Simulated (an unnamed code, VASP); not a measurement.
One calculation of Ni3O4, two programs

INCAR

```
SYSTEM = Ni3O4
ALGO = Normal ; EDIFF = 1E-6
ENCUT = 520 ; GGA = PS
ISIF = 2 ; ISMEAR = 0
LASPH = .TRUE. ; LCHARG = .TRUE.
LELF = .TRUE. ; LREAL = .FALSE.
LVHAR = .TRUE. ; LWAVE = .FALSE.
NBANDS = 36 ; NELM = 100
PREC = Accurate ; SIGMA = 0.15
```

The input KPOINTS:

```
k-points
0
G
  8 8 14
  0 0 0
```

POSCAR

```
Ni3O4
1.0
    2.9242323582     -3.9238236797      0.0000000000
    2.9242323582      3.9238236797      0.0000000000
    0.0000000000      0.0000000000      2.8472645958
Ni O
3 4
Direct
    0.5003206885     -0.0003437147      0.5000000000
   -0.0003437147      0.5003206885      0.5000000000
   -0.0054737493     -0.0054737493      0.0000000000
    0.7981479853      0.7981479853      0.5000000000
    0.2223702201      0.2223702201      0.5000000000
    0.2369879886      0.7626590940      0.0000000000
    0.7626590940      0.2369879886      0.0000000000
```

Input for the unnamed code:

```yaml
crystal:
  lattice:
    - [2.9242323582, -3.9238236797, 0.0]
    - [2.9242323582, 3.9238236797, 0.0]
    - [0.0, 0.0, 2.8472645958]
  atoms:
    - { symbol: Ni, position: [0.5003206885, -0.0003437147, 0.5] }
    - { symbol: Ni, position: [-0.0003437147, 0.5003206885, 0.5] }
    - { symbol: Ni, position: [-0.0054737493, -0.0054737493, 0.0] }
    - { symbol: O, position: [0.7981479853, 0.7981479853, 0.5] }
    - { symbol: O, position: [0.2223702201, 0.2223702201, 0.5] }
    - { symbol: O, position: [0.2369879886, 0.762659094, 0.0] }
    - { symbol: O, position: [0.762659094, 0.2369879886, 0.0] }
basis:
  ecutwfc: 420
kpoints:
  mp_grid: { grid: [8, 8, 14] }
hamiltonian:
  xc: pbesol
scf:
  occupations: { method: gaussian, width: 0.15 }
output:
  forces: true
  stress: true
  eigenvalues: true
```

Change from the starting cell: mode 20 (577.5 1/cm) frozen in, largest displacement -0.060 Å.

Alike in both runs: task single point; functional PBEsol; k mesh 8 × 8 × 14; occupations gaussian, width 0.15 eV; no spin polarisation.

|  | VASP | unnamed code |
| --- | --- | --- |
| version | VASP 6.6.1 | unnamed code |
| potentials or method | VASP PAW PBE potentials, release 64 (Ni, O) | scalar-relativistic, plane waves, PAW |
| plane-wave cutoff (eV) | 520 | 420 |
| valence electrons in the cell | 54 | 78 |

|  | VASP | unnamed code | unnamed code less VASP |
| --- | --- | --- | --- |
| gap on the k mesh at the Fermi level (eV) | none | none | - |
| pressure (GPa) | 0.8 | 0.5 | -0.31 |
| traceless stress, the component that is largest in VASP (GPa) | 0.90 | 0.87 | -0.029 |
| rms of the force components (eV/Å) | 0.627 | 0.620 | -0.0066 |

VASP's potentials were made for PBE, not for PBEsol. Atom by atom the forces differ by 0.021 eV/Å (rms over components). A gap of «none» marks a metal or a gap that the smearing closes. The functional is the same, so the differences come from potentials, cutoffs and numerics. VASP's potentials hold 54 valence electrons a cell and the unnamed code's 78, so a difference there can come from the potentials and not from the codes.

Run times:

- unnamed code: 11 s of wall time on 2 threads of an AMD EPYC 9R45 (Zen 5), started by `dft run input.yaml --threads 2 --pin off --max-ram 5120MiB --backend cpu --events-out ev --progress --plain --runs-dir out`.

Each run was timed once on a shared host, so it is rough. A time includes anything else that the run computed. The unnamed code was a development build. These times show the scale of the cost.
